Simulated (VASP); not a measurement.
# Nb (P6_3/mmc) in VASP: notebook

The runs below take Nb through single point, with PBE.

All numbers are computed with VASP 6.6.1; they aren't measurements. Logs are shortened: lines on timing, memory, paths and dates and some standing lists are left out, and cuts for length are marked.

## Step 1: The cell of the first run

Symmetry: P6_3/mmc, No. 194, hexagonal system. The conventional cell has a = 2.802 Å, b = 2.802 Å, c = 5.194 Å, α = 90.00°, β = 90.00°, γ = 120.00°. Nb (site symmetry -6m2) has 12 Nb at 2.80 to 3.06 Å within 3.7 Å.

This isn't the form of Nb at room conditions, which is bcc.

## Step 2: Single point, PBE

INCAR reads:

```
PREC     = Accurate       # precision mode
ENCUT    = 500            # plane-wave cutoff, eV
EDIFF    = 1E-6           # SCF threshold, eV
ISMEAR   = -1             # smearing method
SIGMA    = 0.05           # smearing width, eV
LREAL    = False          # projectors in reciprocal space
LASPH    = True           # aspherical terms in the spheres
NELM     = 120            # most SCF steps
ALGO     = Normal         # electronic algorithm
ISIF     = 2              # what is computed and relaxed
LWAVE    = False          # write WAVECAR
LCHARG   = True           # write CHGCAR
GGA      = PE             # functional
LELF     = True           # ELF
LVHAR    = True         
NBANDS   = 20             # bands
GGA_COMPAT= False
```

KPOINTS reads:

```
regular mesh
0
Gamma
  9 9 5
```

POSCAR reads:

```
Nb
1.0
    2.8019579315      0.0000000000      0.0000000000
   -1.4009789658      2.4265667490      0.0000000000
    0.0000000000      0.0000000000      5.1939538848
Nb
2
Direct
    0.3333333333      0.6666666667      0.2500000000
    0.6666666667      0.3333333333      0.7500000000
```

Potentials or basis: VASP PAW PBE potentials, release 64 (Nb_sv).

On the command line:

```bash
cat potpaw_PBE.64/Nb_sv/POTCAR > POTCAR
mpirun -np 1 vasp_std > vasp.out
```

OUTCAR:

```text
PREC = Accurate
   ENCUT = 500
   EDIFF = 1E-6
   ISMEAR = -1
   LREAL = False
   LASPH = True
   NELM = 120
   ISIF = 2
   GGA = PE

 ion  position               nearest neighbor table
   1  0.333  0.667  0.250-
   2  0.667  0.333  0.750-

  LATTYP: Found a hexagonal cell.
 ALAT       =     2.8019579315
 C/A-ratio  =     1.8536873186

  Lattice vectors:

 A1 = (   2.8019579315,   0.0000000000,   0.0000000000)
 A2 = (  -1.4009789658,   2.4265667490,   0.0000000000)
 A3 = (   0.0000000000,   0.0000000000,   5.1939538848)

Analysis of symmetry for initial positions (statically):
=====================================================================
 Subroutine PRICEL returns:
 Original cell was already a primitive cell.

 Routine SETGRP: Setting up the symmetry group for a
 hexagonal supercell.

 Subroutine GETGRP returns: Found 24 space group operations
 (whereof 12 operations were pure point group operations)
 out of a pool of 24 trial point group operations.

The static configuration has the point symmetry D_3d.
 The point group associated with its full space group is D_6h.

Analysis of symmetry for dynamics (positions and initial velocities):
=====================================================================
 Subroutine PRICEL returns:
 Original cell was already a primitive cell.

 Routine SETGRP: Setting up the symmetry group for a
 hexagonal supercell.

 Subroutine GETGRP returns: Found 24 space group operations
 (whereof 12 operations were pure point group operations)
 out of a pool of 24 trial point group operations.

The dynamic configuration has the point symmetry D_3d.
 The point group associated with its full space group is D_6h.

 Subroutine INISYM returns: Found 24 space group operations
 (whereof 12 operations are pure point group operations),
 and found     1 'primitive' translations

----------------------------------------------------------------------------------------

                                     Primitive cell

  volume of cell :      35.3144

  direct lattice vectors                    reciprocal lattice vectors
     2.801957932  0.000000000  0.000000000     0.356893295  0.206052440  0.000000000
    -1.400978966  2.426566749  0.000000000     0.000000000  0.412104880  0.000000000
[... 78 lines left out ...]
   ICHARG =      2    charge: 1-file 2-atom 10-const
   ISPIN  =      1    spin polarized calculation?
   LNONCOLLINEAR =      F non collinear calculations
   LSORBIT =      F    spin-orbit coupling
   LASPH  =      T    aspherical Exc in radial PAW
   ENCUT  =  500.0 eV  36.75 Ry    6.06 a.u.   5.11  5.11  9.47*2*pi/ulx,y,z
   NELM   =    120;   NELMIN=  2; NELMDL= -5     # of ELM steps
   EDIFF  = 0.1E-05   stopping-criterion for ELM
   LREAL  =      F    real-space projection
   EDIFFG = 0.1E-04   stopping-criterion for IOM
   NSW    =      0    number of steps for IOM
   IBRION =     -1    ionic relax: 0-MD 1-quasi-New 2-CG
   NFREE  =      0    steps in history (QN), initial steepest desc. (CG)
   ISIF   =      2    stress and relaxation
   ISYM   =      2    0-nonsym 1-usesym 2-fastsym
   POTIM  = 0.5000    time-step for ionic-motion
   TEBEG  =    0.0;   TEEND  =   0.0 temperature during run
   PSTRESS=    0.0 pullay stress
   NELECT =      26.0000    total number of electrons
   NUPDOWN=      -1.0000    fix difference up-down
   EMIN   =  10.00;   EMAX   =-10.00  energy-range for DOS
   EFERMI =   0.00;   METHOD = LEGACY
   ISMEAR =    -1;   SIGMA  =   0.05  broadening in eV -4-tet -1-fermi 0-gaus
   EFERMI_NEDOS =   21; number of points for ismear=-14 and -15
   IALGO  =     38    algorithm
   IMIX   =      4    mixing-type and parameters
     AMIX     =   0.40;   BMIX     =  1.00
     AMIX_MAG =   1.60;   BMIX_MAG =  1.00
  volume/ion in A,a.u.               =      17.66       119.16
  Fermi-wavevector in a.u.,A,eV,Ry     =   1.478253  2.793492 29.731867  2.185231
  Thomas-Fermi vector in A             =   2.592556
   LORBIT       =      0    0 simple, 1 ext, 2 COOP (PROOUT), +10 PAW based schemes
   GGA     = PE    functional components
   LHFCALC =     F    Hartree Fock is set to
   AEXX    =    0.0000 exact exchange contribution
   IVDW    =     0    specifies the selected vdW correction
   LEPSILON=     F    determine dielectric tensor
   LRPA    =     F    only Hartree local field effects (RPA)
 non-spin polarized calculation
  energy-cutoff  :      500.00
  volume of cell :       35.31
 maximum number of plane-waves:       907
   NGX = 11   NGY = 11   NGZ = 19

 number of electron      26.0000001 magnetization

 Free energy of the ion-electron system (eV)
  ---------------------------------------------------
  ext. energy  EPLUGINS =         0.00000000
  ---------------------------------------------------
  free energy    TOTEN  =       -19.80036267 eV

  energy without entropy =      -19.77649448  energy(sigma->0) =      -19.78842858

 E-fermi :  11.8483     XC(G=0): -12.5818

 val. band max:       11.8403597908   @ k =   0.1111   0.1111   0.0000
 cond. band min:      11.8882295234   @ k =   0.2222   0.2222   0.0000
 fundamental gap:      0.0478697325
 Fermi energy:        11.8483020654

 k-point     1 :       0.0000    0.0000    0.0000
  band No.  band energies     occupation
      1     -42.8646      2.00000
      2     -42.7182      2.00000
      3     -19.4289      2.00000
      4     -18.3653      2.00000
      5     -18.0380      2.00000
      6     -18.0380      2.00000
[... 541 lines left out ...]
     19      20.8851      0.00000
     20      20.9309      0.00000

 [... further k-points ...]

------------------------ aborting loop because EDIFF is reached ----------------------------------------

  FORCE on cell =-STRESS in cart. coord.  units (eV):
  Direction    XX          YY          ZZ          XY          YZ          ZX
  --------------------------------------------------------------------------------------
  -------------------------------------------------------------------------------------
  Total        2.1188941      2.1188941      2.1161521     -0.0000000     -0.0000000     -0.0000000
  in kB       96.1319788     96.1319788     96.0075786     -0.0000000     -0.0000000     -0.0000000
  external PRESSURE =      96.0905121 kB  Pullay stress =       0.0000000 kB

 VOLUME and BASIS-vectors are now :
 -----------------------------------------------------------------------------
  energy-cutoff  :      500.00
  volume of cell :       35.31
      direct lattice vectors                 reciprocal lattice vectors
     2.801957932  0.000000000  0.000000000     0.356893295  0.206052440  0.000000000
    -1.400978966  2.426566749  0.000000000     0.000000000  0.412104880  0.000000000
     0.000000000  0.000000000  5.193953885     0.000000000  0.000000000  0.192531552

 POSITION                                       TOTAL-FORCE (eV/Angst)
 -----------------------------------------------------------------------------------
     -0.00000      1.61771      1.29849         0.000000      0.000000      0.000000
      1.40098      0.80886      3.89547        -0.000000     -0.000000      0.000000
 -----------------------------------------------------------------------------------
    total drift:                                0.000000     -0.000000      0.000000

  FREE ENERGIE OF THE ION-ELECTRON SYSTEM (eV)
  ---------------------------------------------------
  free  energy   TOTEN  =       -19.8003626740 eV

  energy  without entropy=      -19.7764944784  energy(sigma->0) =      -19.78842858
```

Run time: 25 s. Hardware: 1 thread of Intel Xeon (Emerald Rapids), shared host; peak memory 0.15 GiB.

What came out:

| Property | Result |
| --- | --- |
| Free energy | -19.8004 eV |
| Pressure | 9.6 GPa |
| Band gap on the k mesh | zero (bands 13 and 14 overlap by 2.21 eV) |

Levels at points of the mesh, in eV from the Fermi level:
| k point | band 11 | band 12 | band 13 | band 14 | band 15 | band 16 |
| --- | --- | --- | --- | --- | --- | --- |
| (0.00, 0.00, 0.00) | -1.23 | 0.31 | 0.31 | 0.45 | 0.76 | 0.76 |

Caveat: the cell stands under pressure.

## Step 3: Single point, PBE

This run uses another cell than the first one, of 16.19 Å³/atom.

INCAR reads:

```
PREC = Accurate
ENCUT = 500
EDIFF = 1E-6
ISMEAR = -1
SIGMA = 0.05
LREAL = False
LASPH = True
NELM = 120
ALGO = Normal
ISIF = 2
LWAVE = False
LCHARG = True
GGA = PE
LELF = True
LVHAR = True
NBANDS = 20
GGA_COMPAT = False
```

KPOINTS reads:

```
Automatic mesh
0
Gamma
  9 9 5
```

POSCAR reads:

```
Nb
1.0
    2.7298118998      0.0000000000      0.0000000000
   -1.3649059499      2.3640864528      0.0000000000
    0.0000000000      0.0000000000      5.0168458787
Nb
2
Direct
    0.3333333333      0.6666666667      0.2500000000
    0.6666666667      0.3333333333      0.7500000000
```

Potentials or basis: VASP PAW PBE potentials, release 64 (Nb_sv).

On the command line:

```bash
cat potpaw_PBE.64/Nb_sv/POTCAR > POTCAR
mpirun -np 1 vasp_std > vasp.out
```

Wall time 47 s (1 thread of Intel Xeon (Emerald Rapids), shared host); peak memory 0.15 GiB.

The run converged. Its results:

```yaml
Free_energy: -19.4492 eV
Pressure: 29.5 GPa
Band_gap_on_the_k_mesh: zero (bands 13 and 14 overlap by 2.58 eV)
```

Levels at points of the mesh, in eV from the Fermi level:
| k point | band 10 | band 11 | band 12 | band 13 | band 14 | band 15 | band 16 | band 17 |
| --- | --- | --- | --- | --- | --- | --- | --- | --- |
| (0.00, 0.00, 0.00) | -4.32 | -1.36 | 0.24 | 0.24 | 0.77 | 0.77 | 0.86 | 2.97 |

Caveat: the cell stands under pressure.

The gap in the log of VASP goes by the Fermi energy; the results here count the filled bands.